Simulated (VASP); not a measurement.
Here is a VASP 6.6.1 calculation.

POSCAR

```
LaScAs2
1.0
    2.0615630000      1.1902440000      6.6797960000
   -2.0615630000      1.1902440000      6.6797960000
    0.0000000000     -2.3804880000      6.6797960000
Sc La As
1 1 2
Direct
    1.0174803703     -0.0476735930      0.0321432823
    0.5070372966      0.5118186203      0.4629736180
    0.2750633423      0.2459325323      0.3075929027
    0.7152368112      0.7575396658      0.7466567213
```

File INCAR.step1:

```
  PREC = Accurate
  ENCUT = 520
  ISMEAR = -1
  SIGMA = 0.146
  LREAL = False
  LASPH = True
  NELM = 80
  NBANDS = 24
  GGA = PE
  ALGO = Normal
  EDIFF = 1E-4
  LWAVE = True
  LCHARG = False
```

INCAR.step2

```
  PREC = Accurate
  ENCUT = 520
  EDIFF = 1E-6
  ISMEAR = -1
  SIGMA = 0.146
  LREAL = False
  LASPH = True
  NELM = 80
  ALGO = Normal
  ISIF = 2
  LWAVE = False
  LCHARG = False
  METAGGA = R2SCAN
  LMIXTAU = True
  NBANDS = 24
  ISTART = 1
```

File KPOINTS:

```
Automatic mesh
0
Gamma
  4 4 4
```

Potentials or basis: VASP PAW PBE potentials, release 64 (Sc_sv, La, As).

Run with:

```sh
$ cat potpaw_PBE.64/Sc_sv/POTCAR potpaw_PBE.64/La/POTCAR potpaw_PBE.64/As/POTCAR > POTCAR
$ cp INCAR.step1 INCAR
$ mpirun -np 1 vasp_std > vasp.out
$ cp INCAR.step2 INCAR
$ mpirun -np 1 vasp_std > vasp.out
```

Problem. Predict the band gap on the k mesh.

Solution. Zero (bands 16 and 17 overlap by 0.08 eV).

Problem. What does it give for the pressure?

Solution. 3.2 GPa.

Problem. What does it give for the largest force?

Solution. 2.086 eV/Å.

Stress tensor (GPa, compression positive):
```
 3.16 -0.44 -0.08
-0.44  4.79 -1.17
-0.08 -1.17  1.74
```

Caveat: the k points lie up to 0.45 Å⁻¹ apart; the atoms stand as in a frame of molecular dynamics; semilocal functionals underestimate gaps, and a narrow one can read as zero; the PAW data sets were made with another functional, which shifts forces and pressure a little; spin-orbit coupling is left out, which moves the levels of the heavy elements.

The r2SCAN single point behind this (4 atoms in its input) took 8.9 min of wall time on one MPI rank of Intel Xeon 6975P-C (Granite Rapids). The host was shared with other jobs.
